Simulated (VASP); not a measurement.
# BN in VASP: further runs

The runs below take BN through single point, with PBE+D3(BJ).

Everything below comes from runs of VASP 6.6.1. Logs are shortened: lines on timing, memory, paths and dates and some standing lists are left out, and cuts for length are marked.

**1. The cell of the first run**

The cell holds a slab with vacuum, 2 atoms: a = 2.509 Å, b = 2.509 Å, c = 28.000 Å, α = 90.00°, β = 90.00°, γ = 120.00°.

**2. Single point, PBE+D3(BJ)**

Contents of INCAR:

```
ALGO     = Normal         # electronic algorithm
DIPOL    = 0.5 0.5 0.500
EDIFF    = 1E-6           # SCF threshold, eV
ENCUT    = 520            # plane-wave cutoff, eV
GGA      = PE             # functional
GGA_COMPAT= F            
IDIPOL   = 3            
ISIF     = 2              # what is computed and relaxed
ISMEAR   = 0              # smearing method
IVDW     = 12             # dispersion correction
LASPH    = T              # aspherical terms in the spheres
LCHARG   = F              # write CHGCAR
LDIPOL   = T            
LREAL    = F              # projectors in reciprocal space
LWAVE    = F              # write WAVECAR
NBANDS   = 11             # bands
NELM     = 120            # most SCF steps
NELMDL   = -8           
PREC     = Accurate       # precision mode
SIGMA    = 0.1            # smearing width, eV
```

Contents of KPOINTS:

```
k-points
0
Gamma
  9 9 1
```

Contents of POSCAR:

```
BN
1.0
    2.5088397685      0.0000000000      0.0000000000
   -1.2544198843      2.1727189736      0.0000000000
    0.0000000000      0.0000000000     28.0000000000
B N
1 1
Direct
    0.3333333333      0.6666666667      0.5000000220
    0.6666666667      0.3333333333      0.4999999780
```

Potentials or basis: VASP PAW PBE potentials, release 64 (B, N).

Started as:

```console
> cat potpaw_PBE.64/B/POTCAR potpaw_PBE.64/N/POTCAR > POTCAR
> mpirun -np 1 vasp_std > vasp.out
```

OUTCAR:

```text
EDIFF = 1E-6
   ENCUT = 520
   GGA = PE
   ISIF = 2
   ISMEAR = 0
   IVDW = 12
   LASPH = T
   LREAL = F
   NELM = 120
   NELMDL = -8
   PREC = Accurate
 IVDW          = 12

 ion  position               nearest neighbor table
   1  0.333  0.667  0.500-   2 1.45   2 1.45   2 1.45
   2  0.667  0.333  0.500-   1 1.45   1 1.45   1 1.45

  LATTYP: Found a hexagonal cell.
 ALAT       =     2.5088397685
 C/A-ratio  =    11.1605373733

  Lattice vectors:

 A1 = (   2.5088397685,   0.0000000000,   0.0000000000)
 A2 = (  -1.2544198843,   2.1727189736,   0.0000000000)
 A3 = (   0.0000000000,   0.0000000000,  28.0000000000)

Analysis of symmetry for initial positions (statically):
=====================================================================
 Subroutine PRICEL returns:
 Original cell was already a primitive cell.

 Routine SETGRP: Setting up the symmetry group for a
 hexagonal supercell.

 Subroutine GETGRP returns: Found 12 space group operations
 (whereof 12 operations were pure point group operations)
 out of a pool of 24 trial point group operations.

The static configuration has the point symmetry D_3h.

Analysis of symmetry for dynamics (positions and initial velocities):
=====================================================================
 Subroutine PRICEL returns:
 Original cell was already a primitive cell.

 Routine SETGRP: Setting up the symmetry group for a
 hexagonal supercell.

 Subroutine GETGRP returns: Found 12 space group operations
 (whereof 12 operations were pure point group operations)
 out of a pool of 24 trial point group operations.

The dynamic configuration has the point symmetry D_3h.

 Subroutine INISYM returns: Found 12 space group operations
 (whereof 12 operations are pure point group operations),
 and found     1 'primitive' translations

----------------------------------------------------------------------------------------

                                     Primitive cell

  volume of cell :     152.6281

  direct lattice vectors                    reciprocal lattice vectors
     2.508839769  0.000000000  0.000000000     0.398590620  0.230126402  0.000000000
    -1.254419884  2.172718974  0.000000000     0.000000000  0.460252804  0.000000000
     0.000000000  0.000000000 28.000000000     0.000000000  0.000000000  0.035714286

  length of vectors
     2.508839769  2.508839769 28.000000000     0.460252804  0.460252804  0.035714286

  position of ions in fractional coordinates (direct lattice)
     0.333333333  0.666666667  0.500000022
     0.666666667  0.333333333  0.499999978

  ion indices of the primitive-cell ions
   primitive index   ion index
                 1           1
                 2           2

----------------------------------------------------------------------------------------

 KPOINTS: k-points

Automatic generation of k-mesh.
 Grid dimensions read from file:
 generate k-points for:    9    9    1

 Generating k-lattice:

  Cartesian coordinates                     Fractional coordinates (reciprocal lattice)
     0.044287847  0.025569600  0.000000000     0.111111111  0.000000000  0.000000000
     0.000000000  0.051139200  0.000000000     0.000000000  0.111111111  0.000000000
     0.000000000  0.000000000  0.035714286     0.000000000  0.000000000  1.000000000

  Length of vectors
     0.051139200  0.051139200  0.035714286

  Shift w.r.t. Gamma in fractional coordinates (k-lattice)
     0.000000000  0.000000000  0.000000000

 Subroutine IBZKPT returns following result:
 ===========================================

 Found     12 irreducible k-points:

 Following reciprocal coordinates:
            Coordinates               Weight
  0.000000  0.000000  0.000000      1.000000
  0.111111  0.000000  0.000000      6.000000
  0.222222 -0.000000  0.000000      6.000000
  0.333333  0.000000  0.000000      6.000000
  0.444444 -0.000000  0.000000      6.000000
  0.111111  0.111111  0.000000      6.000000
  0.222222  0.111111  0.000000     12.000000
  0.333333  0.111111  0.000000     12.000000
  0.444444  0.111111  0.000000      6.000000
  0.222222  0.222222  0.000000      6.000000
  0.333333  0.222222  0.000000     12.000000
  0.333333  0.333333  0.000000      2.000000
   k-points           NKPTS =     12   k-points in BZ     NKDIM =     12   number of bands    NBANDS=     11
   number of dos      NEDOS =    301   number of ions     NIONS =      2
   total plane-waves  NPLWV =  84000
   dimension x,y,z NGX =    20 NGY =   20 NGZ =  210
   dimension x,y,z NGXF=    40 NGYF=   40 NGZF=  420
   ions per type =               1   1
   NGX,Y,Z   is equivalent  to a cutoff of  13.25, 13.25, 12.47 a.u.
   NGXF,Y,Z  is equivalent  to a cutoff of  26.51, 26.51, 24.94 a.u.
 SYSTEM =  unknown system
   PREC   = accura    normal or accurate (medium, high low for compatibility)
   ISTART =      0    job   : 0-new  1-cont  2-samecut
   ICHARG =      2    charge: 1-file 2-atom 10-const
   ISPIN  =      1    spin polarized calculation?
   LNONCOLLINEAR =      F non collinear calculations
   LSORBIT =      F    spin-orbit coupling
   LASPH  =      T    aspherical Exc in radial PAW
   ENCUT  =  520.0 eV  38.22 Ry    6.18 a.u.   4.66  4.66 52.06*2*pi/ulx,y,z
   NELM   =    120;   NELMIN=  2; NELMDL= -8     # of ELM steps
   EDIFF  = 0.1E-05   stopping-criterion for ELM
   LREAL  =      F    real-space projection
   EDIFFG = 0.1E-04   stopping-criterion for IOM
   NSW    =      0    number of steps for IOM
   IBRION =     -1    ionic relax: 0-MD 1-quasi-New 2-CG
   NFREE  =      0    steps in history (QN), initial steepest desc. (CG)
   ISIF   =      2    stress and relaxation
   ISYM   =      2    0-nonsym 1-usesym 2-fastsym
   POTIM  = 0.5000    time-step for ionic-motion
   TEBEG  =    0.0;   TEEND  =   0.0 temperature during run
   PSTRESS=    0.0 pullay stress
   NELECT =       8.0000    total number of electrons
   NUPDOWN=      -1.0000    fix difference up-down
   EMIN   =  10.00;   EMAX   =-10.00  energy-range for DOS
   EFERMI =   0.00;   METHOD = LEGACY
   ISMEAR =     0;   SIGMA  =   0.10  broadening in eV -4-tet -1-fermi 0-gaus
   EFERMI_NEDOS =   21; number of points for ismear=-14 and -15
   IALGO  =     38    algorithm
   IMIX   =      4    mixing-type and parameters
     AMIX     =   0.40;   BMIX     =  1.00
     AMIX_MAG =   1.60;   BMIX_MAG =  1.00
  volume/ion in A,a.u.               =      76.31       514.99
  Fermi-wavevector in a.u.,A,eV,Ry     =   0.612670  1.157779  5.107145  0.375365
  Thomas-Fermi vector in A             =   1.669042
   LORBIT       =      0    0 simple, 1 ext, 2 COOP (PROOUT), +10 PAW based schemes
   GGA     = PE    functional components
   LHFCALC =     F    Hartree Fock is set to
   AEXX    =    0.0000 exact exchange contribution
   IVDW    =    12    specifies the selected vdW correction
   LEPSILON=     F    determine dielectric tensor
   LRPA    =     F    only Hartree local field effects (RPA)
 non-spin polarized calculation
 Gauss-broadening in eV      SIGMA  =   0.10
  energy-cutoff  :      520.00
  volume of cell :      152.63
 maximum number of plane-waves:      4161
 NGX is ok and might be reduce to    20
   NGX =  9   NGY =  9   NGZ =105

 number of electron       7.9999999 magnetization

 dipolmoment           0.000000      0.000000      0.000001 electrons x Angstroem

 Free energy of the ion-electron system (eV)
  ---------------------------------------------------
  ext. energy  EPLUGINS =         0.00000000
  ---------------------------------------------------
  free energy    TOTEN  =       -17.60031606 eV

  energy without entropy =      -17.60031606  energy(sigma->0) =      -17.60031606

 E-fermi :  -4.4266     XC(G=0):  -1.5300

 val. band max:       -4.8534408824   @ k =   0.3333   0.3333   0.0000
 cond. band min:      -0.1810262844   @ k =   0.3333   0.3333   0.0000
 fundamental gap:      4.6724145980
 Fermi energy:        -4.4266018759

 k-point     1 :       0.0000    0.0000    0.0000
  band No.  band energies     occupation
      1     -22.4906      2.00000
      2     -10.0733      2.00000
      3      -6.2013      2.00000
      4      -6.2013      2.00000
      5      -0.1654      0.00000
      6       0.7172      0.00000
      7       0.9764      0.00000
      8       1.3545      0.00000
      9       1.5863      0.00000
     10       2.3436      0.00000
     11       2.6537      0.00000

 k-point     2 :       0.1111    0.0000    0.0000
  band No.  band energies     occupation
      1     -22.2549      2.00000
      2      -9.7566      2.00000
      3      -7.1581      2.00000
      4      -6.6391      2.00000
      5       0.2385      0.00000
      6       1.0939      0.00000
      7       1.3700      0.00000
      8       1.7407      0.00000
      9       1.9812      0.00000
     10       2.7210      0.00000
     11       3.0496      0.00000

 k-point     3 :       0.2222   -0.0000    0.0000
  band No.  band energies     occupation
      1     -21.5731      2.00000
      2      -9.3372      2.00000
      3      -8.8344      2.00000
      4      -7.5705      2.00000
      5       1.3889      0.00000
      6       2.1710      0.00000
      7       2.5491      0.00000
      8       2.8781      0.00000
      9       3.1526      0.00000
     10       3.7694      0.00000
     11       4.2031      0.00000

 k-point     4 :       0.3333    0.0000    0.0000
  band No.  band energies     occupation
      1     -20.5568      2.00000
      2     -11.7186      2.00000
      3      -8.4316      2.00000
      4      -7.4311      2.00000
      5       2.1768      0.00000
      6       3.1844      0.00000
      7       4.4116      0.00000
      8       4.5076      0.00000
      9       4.9581      0.00000
     10       5.0175      0.00000
     11       5.6204      0.00000

 k-point     5 :       0.4444   -0.0000    0.0000
  band No.  band energies     occupation
      1     -19.5932      2.00000
      2     -13.4510      2.00000
      3      -8.9185      2.00000
      4      -6.0230      2.00000
      5       0.2853      0.00000
      6       4.7253      0.00000
      7       6.4470      0.00000
      8       6.9662      0.00000
      9       7.2747      0.00000
     10       7.6269      0.00000
     11       7.8966      0.00000

 k-point     6 :       0.1111    0.1111    0.0000
  band No.  band energies     occupation
      1     -21.7953      2.00000
      2      -9.1362      2.00000
      3      -8.5519      2.00000
      4      -7.4989      2.00000
      5       1.0199      0.00000
      6       1.8280      0.00000
      7       2.1566      0.00000
      8       2.5055      0.00000
      9       2.7665      0.00000
     10       3.4489      0.00000
     11       3.8330      0.00000

 k-point     7 :       0.2222    0.1111    0.0000
  band No.  band energies     occupation
      1     -20.9362      2.00000
      2     -10.6191      2.00000
      3      -8.6172      2.00000
      4      -7.9619      2.00000
      5       2.5317      0.00000
      6       2.7520      0.00000
      7       3.7281      0.00000
      8       3.8248      0.00000
      9       4.3089      0.00000
     10       4.3241      0.00000
     11       5.3604      0.00000

 k-point     8 :       0.3333    0.1111    0.0000
  band No.  band energies     occupation
      1     -19.8882      2.00000
      2     -12.6387      2.00000
      3      -9.3825      2.00000
      4      -6.4743      2.00000
      5       1.1120      0.00000
      6       4.6243      0.00000
      7       5.8444      0.00000
      8       6.0672      0.00000
      9       6.3822      0.00000
     10       6.4683      0.00000
     11       6.8693      0.00000

 k-point     9 :       0.4444    0.1111    0.0000
  band No.  band energies     occupation
      1     -19.3080      2.00000
      2     -13.5789      2.00000
      3      -9.6480      2.00000
      4      -5.5856      2.00000
      5      -0.0330      0.00000
      6       5.7714      0.00000
      7       7.8526      0.00000
      8       8.3375      0.00000
      9       8.3969      0.00000
     10       9.0176      0.00000
     11       9.2291      0.00000

 k-point    10 :       0.2222    0.2222    0.0000
  band No.  band energies     occupation
      1     -20.0096      2.00000
      2     -11.8994      2.00000
      3     -10.0991      2.00000
      4      -6.6575      2.00000
      5       1.6099      0.00000
      6       4.4155      0.00000
      7       5.4639      0.00000
      8       5.6927      0.00000
      9       6.0783      0.00000
     10       6.2747      0.00000
     11       7.0523      0.00000

 k-point    11 :       0.3333    0.2222    0.0000
  band No.  band energies     occupation
      1     -19.1738      2.00000
      2     -12.9818      2.00000
      3     -10.9569      2.00000
      4      -5.3933      2.00000
      5       0.2030      0.00000
      6       6.8205      0.00000
      7       7.6020      0.00000
      8       8.4003      0.00000
      9       8.5660      0.00000
     10       8.6383      0.00000
     11       9.0892      0.00000

 k-point    12 :       0.3333    0.3333    0.0000
  band No.  band energies     occupation
      1     -18.8448      2.00000
      2     -12.7334      2.00000
      3     -12.0133      2.00000
      4      -4.8534      2.00000
      5      -0.1810      0.00000
      6       7.5020      0.00000
      7       8.4572      0.00000
      8       9.7439      0.00000
      9      10.2760      0.00000
     10      11.0590      0.00000
     11      11.3861      0.00000

------------------------ aborting loop because EDIFF is reached ----------------------------------------

 vacuum level on the upper side and lower side of the slab       (xc-potential included)        -0.009        -0.009

 Edisp (eV)   -0.15413

 E8    (eV) :    -0.0495

  FORCE on cell =-STRESS in cart. coord.  units (eV):
  Direction    XX          YY          ZZ          XY          YZ          ZX
  --------------------------------------------------------------------------------------
  -------------------------------------------------------------------------------------
  Total       0.01704     0.01704    -0.01874    -0.00000     0.00000    -0.00000
  in kB       0.17893     0.17893    -0.19672    -0.00000     0.00000    -0.00000
  external pressure =        0.05 kB  Pullay stress =        0.00 kB

 VOLUME and BASIS-vectors are now :
 -----------------------------------------------------------------------------
  energy-cutoff  :      520.00
  volume of cell :      152.63
      direct lattice vectors                 reciprocal lattice vectors
     2.508839769  0.000000000  0.000000000     0.398590620  0.230126402  0.000000000
    -1.254419884  2.172718974  0.000000000     0.000000000  0.460252804  0.000000000
     0.000000000  0.000000000 28.000000000     0.000000000  0.000000000  0.035714286

 POSITION                                       TOTAL-FORCE (eV/Angst)
 -----------------------------------------------------------------------------------
     -0.00000      1.44848     14.00000        -0.000000      0.000000      0.000000
      1.25442      0.72424     14.00000         0.000000      0.000000      0.000000
 -----------------------------------------------------------------------------------
    total drift:                               -0.000000      0.000000      0.000486

  FREE ENERGIE OF THE ION-ELECTRON SYSTEM (eV)
  ---------------------------------------------------
  free  energy   TOTEN  =       -17.7544472094 eV

  energy  without entropy=      -17.7544472094  energy(sigma->0) =      -17.75444721

 vacuum level on the upper side and lower side of the slab         0.947         0.947
```

Run time: 54 s. Hardware: 1 thread of Intel Xeon Platinum 8259CL at 2.50GHz (Skylake/Cascade Lake), shared host; peak memory 0.27 GiB.

Results:

```
Free energy                : -17.7544 eV
Band gap on the k mesh     : 4.67 eV, direct
Dispersion energy per atom : -0.077 eV
```

**3. Single point, PBE+D3(BJ)**

Contents of INCAR:

```
SYSTEM = BN
  PREC = Accurate
  ENCUT = 520
  EDIFF = 1E-6
  ISMEAR = 0
  SIGMA = 0.02
  LREAL = .False.
  LASPH = .True.
  NELM = 120
  ALGO = Normal
  ISIF = 2
  LWAVE = .False.
  LCHARG = .False.
  LDIPOL = .True.
  IDIPOL = 3
  DIPOL = 0.5 0.5 0.500
  GGA = PE
  IVDW = 12
  NBANDS = 11
  GGA_COMPAT = .False.
  NELMDL = -8
```

Contents of KPOINTS:

```
regular mesh
0
Gamma
  12 12 1
  0 0 0
```

Contents of POSCAR:

```
BN
1.0
    2.5088397685      0.0000000000      0.0000000000
   -1.2544198843      2.1727189736      0.0000000000
    0.0000000000      0.0000000000     28.0000000000
B N
1 1
Direct
    0.3333333333      0.6666666667      0.5000000000
    0.6666666667      0.3333333333      0.5000000000
```

Potentials or basis: VASP PAW PBE potentials, release 64 (B, N).

Started as:

```console
> cat potpaw_PBE.64/B/POTCAR potpaw_PBE.64/N/POTCAR > POTCAR
> mpirun -np 1 vasp_std > vasp.out
```

Wall time 85 s (1 thread of Intel Xeon Platinum 8259CL at 2.50GHz (Skylake/Cascade Lake), shared host); peak memory 0.28 GiB.

The run converged. Its results:

| Item | Value |
| --- | --- |
| Free energy | -17.7544 eV |
| Band gap on the k mesh | 4.67 eV, direct |
| Dispersion energy per atom | -0.077 eV |

Levels at points of the mesh, in eV from the valence-band top:
| k point | band 2 | band 3 | band 4 | band 5 | band 6 | band 7 |
| --- | --- | --- | --- | --- | --- | --- |
| (0.00, 0.00, 0.00) | -5.22 | -1.35 | -1.35 | 4.69 | 5.57 | 5.83 |
| (0.50, 0.00, 0.00) | -8.87 | -4.13 | -0.90 | 4.79 | 9.70 | 12.46 |

**4. Single point, PBE+D3(BJ)**

Contents of INCAR:

```
SYSTEM = BN
ALGO = Normal ; DIPOL = 0.5 0.5 0.500
EDIFF = 1E-6 ; ENCUT = 520
GGA = PE ; GGA_COMPAT = .FALSE.
IDIPOL = 3 ; ISIF = 2
ISMEAR = 0 ; IVDW = 12
LASPH = .TRUE. ; LCHARG = .FALSE.
LDIPOL = .TRUE. ; LREAL = .FALSE.
LWAVE = .FALSE. ; NBANDS = 11
NELM = 120 ; NELMDL = -8
PREC = Accurate ; SIGMA = 0.02
```

Contents of KPOINTS:

```
k-points
0
G
  12 12 1
  0 0 0
```

Contents of POSCAR:

```
BN
1.0
    2.5088397685      0.0000000000      0.0000000000
   -1.2544198843      2.1727189736      0.0000000000
    0.0000000000      0.0000000000     28.0000000000
B N
1 1
Direct
    0.3333333333      0.6666666667      0.5000000220
    0.6666666667      0.3333333333      0.4999999780
```

Started as:

```console
> cat potpaw_PBE.64/B/POTCAR potpaw_PBE.64/N/POTCAR > POTCAR
> mpirun -np 1 vasp_std > vasp.out
```

Wall time 73 s (1 thread of Intel Xeon Platinum 8259CL at 2.50GHz (Skylake/Cascade Lake), shared host); peak memory 0.28 GiB.

The run converged. Its results:

```
Free energy                : -17.7544 eV
Band gap on the k mesh     : 4.67 eV, direct
Dispersion energy per atom : -0.077 eV
```

Levels at points of the mesh, in eV from the valence-band top:
```csv
k point,band 1,band 2,band 3,band 4,band 5,band 6,band 7,band 8,band 9
"(0.00, 0.00, 0.00)",-17.64,-5.22,-1.35,-1.35,4.69,5.57,5.83,6.21,6.44
"(0.50, 0.00, 0.00)",-14.57,-8.87,-4.13,-0.90,4.79,9.70,12.46,12.90,13.12
```
